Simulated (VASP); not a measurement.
Input of a VASP 6.6.1 run:

The input INCAR:

```
ALGO = Normal ; EDIFF = 1E-6
ENCUT = 500 ; GGA = PE
GGA_COMPAT = F ; ISIF = 2
ISMEAR = 0 ; LASPH = T
LCHARG = T ; LELF = T
LREAL = F ; LVHAR = T
LWAVE = F ; NBANDS = 12
NELM = 120 ; PREC = Accurate
SIGMA = 0.05
```

The input KPOINTS:

```
k-points
0
Gamma
  22 22 22
```

File POSCAR:

```
Au
1.0
    0.0000000000      2.0044340003      2.0044340003
    2.0044340003      0.0000000000      2.0044340003
    2.0044340003      2.0044340003      0.0000000000
Au
1
Direct
    0.0000000000      0.0000000000      0.0000000000
```

Potentials or basis: VASP PAW PBE potentials, release 64 (Au).

Command:

```sh
$ cat potpaw_PBE.64/Au/POTCAR > POTCAR
$ mpirun -np 1 vasp_std > vasp.out
```

(1) Estimate the band gap on the k mesh.

(2) Predict the pressure.

Results:

(1) zero (an odd number of electrons rules out a gap without spin polarisation).

(2) 20.7 GPa.

Caveat: the cell stands under pressure; spin-orbit coupling is left out, which moves the levels of the heavy elements.

Cost: the PBE single point behind this took 52 s on one MPI rank of Intel Xeon (Emerald Rapids). The host was shared, so the time is rough.
